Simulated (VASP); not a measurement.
# Cs4Pb4I3Br9 (P1) in VASP: single point with PBEsol

Aim: the single point of Cs4Pb4I3Br9 with PBEsol.

Everything below comes from runs of VASP 6.6.1. Logs are shortened: lines on timing, memory, paths and dates and some standing lists are left out, and cuts for length are marked.

### Step 1. The cell of the first run

The typed cell holds 40 atoms: a = 11.789 Å, b = 11.789 Å, c = 11.789 Å, α = 90.00°, β = 90.00°, γ = 90.00°.

### Step 2. Single point, PBEsol

The input, INCAR:

```
SYSTEM = Cs4Pb4I3Br9
  PREC = Accurate
  ENCUT = 500
  EDIFF = 1E-6
  ISMEAR = -1
  SIGMA = 0.05
  LREAL = Auto
  LASPH = .True.
  NELM = 120
  ALGO = Normal
  ISIF = 2
  LWAVE = .False.
  LCHARG = .False.
  GGA = PS
  ISYM = 0
  NBANDS = 202
  GGA_COMPAT = .False.
```

The input, KPOINTS:

```
Automatic mesh
0
Gamma
  1 1 1
  0.25 0.25 0.25
```

The input, POSCAR:

```
Cs4Pb4I3Br9
1.0
   11.7889193037      0.0000000000      0.0000000000
    0.0000000000     11.7889193037      0.0000000000
    0.0000000000      0.0000000000     11.7889193037
Cs Pb I Br
8 8 6 18
Direct
    0.9566930000      0.9945410000      0.0110890000
    0.9865840000      0.9509610000      0.5369810000
    0.0135250000      0.5068920000      0.0218690000
    0.9767370000      0.4758970000      0.5328860000
    0.5081890000      0.0159430000      0.9685930000
    0.4993070000      0.9917220000      0.4531550000
    0.5431290000      0.5190020000      0.0253330000
    0.4914960000      0.5463310000      0.5103370000
    0.2478940000      0.2466120000      0.2418440000
    0.2369560000      0.2568160000      0.7432950000
    0.2537920000      0.7612940000      0.2475150000
    0.2489260000      0.7410950000      0.7533800000
    0.7634210000      0.2492970000      0.2506760000
    0.7519110000      0.2472350000      0.7473050000
    0.7580470000      0.7521590000      0.2532780000
    0.7479020000      0.7435820000      0.7537170000
    0.3071660000      0.3129630000      0.9919520000
    0.1839770000      0.1904110000      0.4920680000
    0.5061010000      0.2979730000      0.3023750000
    0.4952790000      0.2129960000      0.6886790000
    0.2081900000      0.9980740000      0.8103940000
    0.2060630000      0.5050770000      0.3037990000
    0.2600450000      0.6943740000      0.0020520000
    0.2638450000      0.7961640000      0.5013580000
    0.7093200000      0.2556970000      0.9984900000
    0.8072410000      0.2165220000      0.4983710000
    0.7703730000      0.7291440000      0.0032490000
    0.7411400000      0.7613960000      0.5029660000
    0.0044570000      0.2358430000      0.1791710000
    0.9930610000      0.2932760000      0.7966400000
    0.0043500000      0.8062680000      0.2546740000
    0.9967850000      0.7123280000      0.7455580000
    0.5063200000      0.7227570000      0.2559800000
    0.4987580000      0.7697950000      0.7591710000
    0.3072090000      0.0036310000      0.2016710000
    0.2516170000      0.4998570000      0.6853910000
    0.7156090000      0.0001830000      0.2224050000
    0.7735970000      0.9947960000      0.7689960000
    0.7972000000      0.5013910000      0.2589580000
    0.7131800000      0.4961940000      0.7296090000
```

Potentials or basis: VASP PAW PBE potentials, release 64 (Cs_sv, Pb_d, I, Br).

On the command line:

```console
$ cat potpaw_PBE.64/Cs_sv/POTCAR potpaw_PBE.64/Pb_d/POTCAR potpaw_PBE.64/I/POTCAR potpaw_PBE.64/Br/POTCAR > POTCAR
$ mpirun -np 1 vasp_std > vasp.out
```

OUTCAR:

```text
SYSTEM = Cs4Pb4I3Br9
   PREC = Accurate
   ENCUT = 500
   EDIFF = 1E-6
   ISMEAR = -1
   LREAL = Auto
   LASPH = .True.
   NELM = 120
   ISIF = 2
   GGA = PS
   ISYM = 0

 ion  position               nearest neighbor table
   1  0.957  0.995  0.011-
   2  0.987  0.951  0.537-
   3  0.014  0.507  0.022-
   4  0.977  0.476  0.533-
   5  0.508  0.016  0.969-
   6  0.499  0.992  0.453-
   7  0.543  0.519  0.025-
   8  0.491  0.546  0.510-
   9  0.248  0.247  0.242-  29 2.97  35 2.99  18 3.12  17 3.13  22 3.17  19 3.18
  10  0.237  0.257  0.743-  36 2.95  30 2.97  17 3.12  18 3.13  20 3.16  21 3.17
  11  0.254  0.761  0.248-  35 2.97  31 2.99  23 3.00  33 3.01  24 3.02  22 3.14
  12  0.249  0.741  0.753-  36 2.95  34 2.97  23 2.99  32 2.99  24 3.05  21 3.14
  13  0.763  0.249  0.251-  29 2.97  26 2.99  39 3.00  37 3.01  25 3.04  19 3.15
  14  0.752  0.247  0.747-  30 2.95  40 2.98  38 3.00  25 3.01  26 3.03  20 3.13
  15  0.758  0.752  0.253-  28 2.95  27 2.96  31 2.97  33 2.99  37 2.99  39 2.99
  16  0.748  0.744  0.754-  34 2.95  27 2.96  32 2.96  40 2.96  28 2.96  38 2.98
  17  0.307  0.313  0.992-  10 3.12   9 3.13
  18  0.184  0.190  0.492-   9 3.12  10 3.13
  19  0.506  0.298  0.302-  13 3.15   9 3.18
  20  0.495  0.213  0.689-  14 3.13  10 3.16
  21  0.208  0.998  0.810-  12 3.14  10 3.17
  22  0.206  0.505  0.304-  11 3.14   9 3.17
[... 16 lines left out ...]
  39  0.797  0.501  0.259-  15 2.99  13 3.00
  40  0.713  0.496  0.730-  16 2.96  14 2.98

IMPORTANT INFORMATION: All symmetrisations will be switched off!
NOSYMM: (Re-)initialisation of all symmetry stuff for point group C_1.

----------------------------------------------------------------------------------------

                                     Primitive cell

  volume of cell :    1638.4077

  direct lattice vectors                    reciprocal lattice vectors
    11.788919304  0.000000000  0.000000000     0.084825417  0.000000000  0.000000000
     0.000000000 11.788919304  0.000000000     0.000000000  0.084825417  0.000000000
     0.000000000  0.000000000 11.788919304     0.000000000  0.000000000  0.084825417

  length of vectors
    11.788919304 11.788919304 11.788919304     0.084825417  0.084825417  0.084825417

  position of ions in fractional coordinates (direct lattice)
     0.956693000  0.994541000  0.011089000
     0.986584000  0.950961000  0.536981000
     0.013525000  0.506892000  0.021869000
     0.976737000  0.475897000  0.532886000
     0.508189000  0.015943000  0.968593000
     0.499307000  0.991722000  0.453155000
[... 32 lines left out ...]
     0.797200000  0.501391000  0.258958000
     0.713180000  0.496194000  0.729609000

  ion indices of the primitive-cell ions
   primitive index   ion index
                 1           1
                 2           2
                 3           3
                 4           4
                 5           5
                 6           6
[... 32 lines left out ...]
                39          39
                40          40

----------------------------------------------------------------------------------------

 KPOINTS: Automatic mesh

Automatic generation of k-mesh.
 Grid dimensions read from file:
 generate k-points for:    1    1    1

 Generating k-lattice:

  Cartesian coordinates                     Fractional coordinates (reciprocal lattice)
     0.084825417  0.000000000  0.000000000     1.000000000  0.000000000  0.000000000
     0.000000000  0.084825417  0.000000000     0.000000000  1.000000000  0.000000000
     0.000000000  0.000000000  0.084825417     0.000000000  0.000000000  1.000000000

  Length of vectors
     0.084825417  0.084825417  0.084825417

  Shift w.r.t. Gamma in fractional coordinates (k-lattice)
     0.250000000  0.250000000  0.250000000

 Subroutine IBZKPT returns following result:
 ===========================================

 Found      4 irreducible k-points:

 Following reciprocal coordinates:
            Coordinates               Weight
  0.250000  0.250000  0.250000      2.000000
 -0.250000  0.250000  0.250000      2.000000
 -0.250000 -0.250000  0.250000      2.000000
  0.250000 -0.250000  0.250000      2.000000
   k-points           NKPTS =      4   k-points in BZ     NKDIM =      4   number of bands    NBANDS=    202
   number of dos      NEDOS =    301   number of ions     NIONS =     40
   total plane-waves  NPLWV = 729000
   dimension x,y,z NGX =    90 NGY =   90 NGZ =   90
   dimension x,y,z NGXF=   180 NGYF=  180 NGZF=  180
   ions per type =               8   8   6  18
   NGX,Y,Z   is equivalent  to a cutoff of  12.69, 12.69, 12.69 a.u.
   NGXF,Y,Z  is equivalent  to a cutoff of  25.38, 25.38, 25.38 a.u.
 SYSTEM =  Cs4Pb4I3Br9
   PREC   = accura    normal or accurate (medium, high low for compatibility)
   ISTART =      0    job   : 0-new  1-cont  2-samecut
   ICHARG =      2    charge: 1-file 2-atom 10-const
   ISPIN  =      1    spin polarized calculation?
   LNONCOLLINEAR =      F non collinear calculations
   LSORBIT =      F    spin-orbit coupling
   LASPH  =      T    aspherical Exc in radial PAW
   ENCUT  =  500.0 eV  36.75 Ry    6.06 a.u.  21.49 21.49 21.49*2*pi/ulx,y,z
   NELM   =    120;   NELMIN=  2; NELMDL= -5     # of ELM steps
   EDIFF  = 0.1E-05   stopping-criterion for ELM
   LREAL  =      T    real-space projection
   EDIFFG = 0.1E-04   stopping-criterion for IOM
   NSW    =      0    number of steps for IOM
   IBRION =     -1    ionic relax: 0-MD 1-quasi-New 2-CG
   NFREE  =      0    steps in history (QN), initial steepest desc. (CG)
   ISIF   =      2    stress and relaxation
   ISYM   =      0    0-nonsym 1-usesym 2-fastsym
   POTIM  = 0.5000    time-step for ionic-motion
   TEBEG  =    0.0;   TEEND  =   0.0 temperature during run
   PSTRESS=    0.0 pullay stress
   NELECT =     352.0000    total number of electrons
   NUPDOWN=      -1.0000    fix difference up-down
   EMIN   =  10.00;   EMAX   =-10.00  energy-range for DOS
   EFERMI =   0.00;   METHOD = LEGACY
   ISMEAR =    -1;   SIGMA  =   0.05  broadening in eV -4-tet -1-fermi 0-gaus
   EFERMI_NEDOS =   21; number of points for ismear=-14 and -15
   IALGO  =     38    algorithm
   IMIX   =      4    mixing-type and parameters
     AMIX     =   0.40;   BMIX     =  1.00
     AMIX_MAG =   1.60;   BMIX_MAG =  1.00
  volume/ion in A,a.u.               =      40.96       276.41
  Fermi-wavevector in a.u.,A,eV,Ry     =   0.980502  1.852880 13.080420  0.961384
  Thomas-Fermi vector in A             =   2.111437
   LORBIT       =      0    0 simple, 1 ext, 2 COOP (PROOUT), +10 PAW based schemes
   GGA     = PS    functional components
   LHFCALC =     F    Hartree Fock is set to
   AEXX    =    0.0000 exact exchange contribution
   IVDW    =     0    specifies the selected vdW correction
   LEPSILON=     F    determine dielectric tensor
   LRPA    =     F    only Hartree local field effects (RPA)
 non-spin polarized calculation
  energy-cutoff  :      500.00
  volume of cell :     1638.41
 maximum number of plane-waves:     41596
 NGX is ok and might be reduce to    90

 number of electron     352.0000019 magnetization

 Free energy of the ion-electron system (eV)
  ---------------------------------------------------
  ext. energy  EPLUGINS =         0.00000000
  ---------------------------------------------------
  free energy    TOTEN  =      -131.75408900 eV

  energy without entropy =     -131.75408900  energy(sigma->0) =     -131.75408900

 E-fermi :   2.0038     XC(G=0):  -7.9377

 val. band max:        0.7494559135   @ k =   0.2500  -0.2500   0.2500
 cond. band min:       3.4818033318   @ k =  -0.2500  -0.2500   0.2500
 fundamental gap:      2.7323474183
 Fermi energy:         2.0038486631

 k-point     1 :       0.2500    0.2500    0.2500
  band No.  band energies     occupation
      1     -19.5835      2.00000
      2     -19.5711      2.00000
      3     -19.5616      2.00000
      4     -19.5170      2.00000
      5     -19.5160      2.00000
      6     -19.5122      2.00000
[... 180 lines left out ...]
    187       4.2016      0.00000
    188       4.2388      0.00000

 k-point     2 :      -0.2500    0.2500    0.2500
  band No.  band energies     occupation
      1     -19.5835      2.00000
      2     -19.5711      2.00000
      3     -19.5616      2.00000
      4     -19.5170      2.00000
      5     -19.5160      2.00000
      6     -19.5122      2.00000
[... 180 lines left out ...]
    187       4.1995      0.00000
    188       4.2367      0.00000

 k-point     3 :      -0.2500   -0.2500    0.2500
  band No.  band energies     occupation
      1     -19.5835      2.00000
      2     -19.5711      2.00000
      3     -19.5616      2.00000
      4     -19.5170      2.00000
      5     -19.5160      2.00000
      6     -19.5122      2.00000
[... 180 lines left out ...]
    187       4.1994      0.00000
    188       4.2340      0.00000

 k-point     4 :       0.2500   -0.2500    0.2500
  band No.  band energies     occupation
      1     -19.5835      2.00000
      2     -19.5711      2.00000
      3     -19.5616      2.00000
      4     -19.5170      2.00000
      5     -19.5160      2.00000
      6     -19.5122      2.00000
[... 180 lines left out ...]
    187       4.1925      0.00000
    188       4.2016      0.00000
 [bands above 188 left out]

------------------------ aborting loop because EDIFF is reached ----------------------------------------

  FORCE on cell =-STRESS in cart. coord.  units (eV):
  Direction    XX          YY          ZZ          XY          YZ          ZX
  --------------------------------------------------------------------------------------
  -------------------------------------------------------------------------------------
  Total        0.3704152     -0.1859519     -0.7168763      1.3590806      0.0045117     -0.2943626
  in kB        0.3622242     -0.1818399     -0.7010239      1.3290270      0.0044119     -0.2878533
  external PRESSURE =      -0.1735465 kB  Pullay stress =       0.0000000 kB

 VOLUME and BASIS-vectors are now :
 -----------------------------------------------------------------------------
  energy-cutoff  :      500.00
  volume of cell :     1638.41
      direct lattice vectors                 reciprocal lattice vectors
    11.788919304  0.000000000  0.000000000     0.084825417  0.000000000  0.000000000
     0.000000000 11.788919304  0.000000000     0.000000000  0.084825417  0.000000000
     0.000000000  0.000000000 11.788919304     0.000000000  0.000000000  0.084825417

 POSITION                                       TOTAL-FORCE (eV/Angst)
 -----------------------------------------------------------------------------------
     11.27838     11.72456      0.13073         0.009698     -0.011298      0.006843
     11.63076     11.21080      6.33043        -0.002108      0.005324     -0.005689
      0.15945      5.97571      0.25781         0.000155     -0.007892     -0.001952
     11.51467      5.61031      6.28215         0.004663     -0.002120      0.004522
      5.99100      0.18795     11.41866        -0.011705      0.011530     -0.004202
      5.88629     11.69133      5.34221         0.004553     -0.000089     -0.006319
[... 32 lines left out ...]
      9.39813      5.91086      3.05283        -0.009353      0.009236      0.008578
      8.40762      5.84959      8.60130         0.006972     -0.005984      0.002490
 -----------------------------------------------------------------------------------
    total drift:                               -0.041722      0.016618     -0.020830

  FREE ENERGIE OF THE ION-ELECTRON SYSTEM (eV)
  ---------------------------------------------------
  free  energy   TOTEN  =      -131.7540889988 eV

  energy  without entropy=     -131.7540889988  energy(sigma->0) =     -131.75408900
```

Wall time 53 min (1 thread of Intel Xeon 8259CL, shared host); peak memory 1.8 GiB.

Results:

| Item | Value |
| --- | --- |
| Free energy | -131.7541 eV |
| Pressure | 0.0 GPa |
| Largest force | 0.041 eV/Å |
| Band gap on the k mesh | 2.73 eV (least direct gap 2.76 eV) |

Forces in eV/Å, atoms in the order of the input:
```
Cs   0.010 -0.011  0.007
Cs  -0.002  0.005 -0.006
Cs   0.000 -0.008 -0.002
Cs   0.005 -0.002  0.005
Cs  -0.012  0.012 -0.004
Cs   0.005  0.000 -0.006
Cs  -0.008  0.013 -0.018
Cs   0.006  0.002  0.007
Pb   0.006  0.005  0.009
Pb   0.012 -0.020  0.001
Pb  -0.007 -0.004  0.007
Pb   0.004  0.009  0.004
Pb  -0.035  0.016 -0.013
Pb   0.005 -0.006  0.005
Pb   0.015 -0.008 -0.010
Pb  -0.011 -0.003  0.003
I   -0.001  0.002  0.010
I    0.000  0.007  0.001
I    0.000 -0.032  0.005
I   -0.021  0.008  0.002
I   -0.010  0.000 -0.005
I    0.004  0.001 -0.009
Br   0.001  0.004 -0.006
Br   0.001  0.000  0.005
Br   0.013  0.008 -0.011
Br   0.003 -0.001  0.009
Br  -0.001  0.008  0.004
Br  -0.011  0.012  0.003
Br   0.003 -0.006  0.006
Br   0.017  0.007 -0.003
Br   0.009 -0.007 -0.002
Br   0.013  0.005 -0.009
Br  -0.006  0.010 -0.003
Br   0.002 -0.013  0.013
Br  -0.002  0.001 -0.008
Br   0.004 -0.008 -0.004
Br   0.006 -0.009  0.003
Br  -0.009  0.002  0.001
Br  -0.009  0.009  0.009
Br   0.007 -0.006  0.002
```

Caveat: the PAW data sets were made with another functional, which shifts forces and pressure a little; spin-orbit coupling is left out, which moves the levels of the heavy elements; a shifted mesh leaves out Γ, where band edges can lie.
